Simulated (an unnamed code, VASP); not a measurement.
**One calculation of Mg5CdS6, two programs**

```
CELL_PARAMETERS angstrom
3.73506 0.00000 0.00000
0.00000 3.73506 0.00000
0.00000 0.00000 15.86455
ATOMIC_POSITIONS crystal
Mg 0.00000 0.00000 0.66346
Mg 0.50000 0.50000 0.50000
Mg 0.00000 0.00000 0.33654
Mg 0.50000 0.50000 0.17101
Mg 0.50000 0.50000 0.82899
Cd 0.00000 0.00000 0.00000
S 0.00000 0.00000 0.50000
S 0.50000 0.50000 0.33590
S 0.00000 0.00000 0.17279
S 0.50000 0.50000 0.00000
S 0.00000 0.00000 0.82721
S 0.50000 0.50000 0.66410
```

Alike in both runs: functional PBE; k mesh 8 × 8 × 2; occupations gaussian, width 0.02 eV; no spin polarisation.

The unnamed code relaxed the structure, and its values are those at the end. VASP's run is a single point on that final structure, the one shown.

|  | VASP | unnamed code |
| --- | --- | --- |
| version | VASP 6.6.1 | unnamed code |
| potentials or method | VASP PAW PBE potentials, release 64 (Mg, Cd, S) | scalar-relativistic, plane waves, PAW |
| plane-wave cutoff (eV) | 520 | 420 |
| valence electrons in the cell | 58 | 106 |

```csv
,VASP,unnamed code,unnamed code less VASP
gap on the k mesh at the Fermi level (eV),1.17,1.18,+0.006
least direct gap on the mesh (eV),1.94,1.95,+0.015
pressure (GPa),-0.1,0.0,+0.14
rms of the force components (eV/Å),0.007,0.001,-0.0060
```

VASP's potentials hold 58 valence electrons a cell and the unnamed code's 106, so a difference there can come from the potentials and not from the codes.

How long it took:

|  | unnamed code | VASP |
| --- | --- | --- |
| wall time | 96 s | not given |
| run on | 1 thread | 1 core |
| processor | Intel Xeon Platinum 8488C (Sapphire Rapids) | Intel Xeon Platinum 8488C (Sapphire Rapids) |
| launch command | `dft run input.yaml --threads 1 --pin off --max-ram 2560MiB --backend cpu --events-out ev --progress --plain --runs-dir out` | `mpirun -np 1 vasp_std > vasp.out` |

Each run was timed once on a shared host, so it is rough. The unnamed code's time covers its whole relaxation, of 4 steps. The unnamed code was a development build.
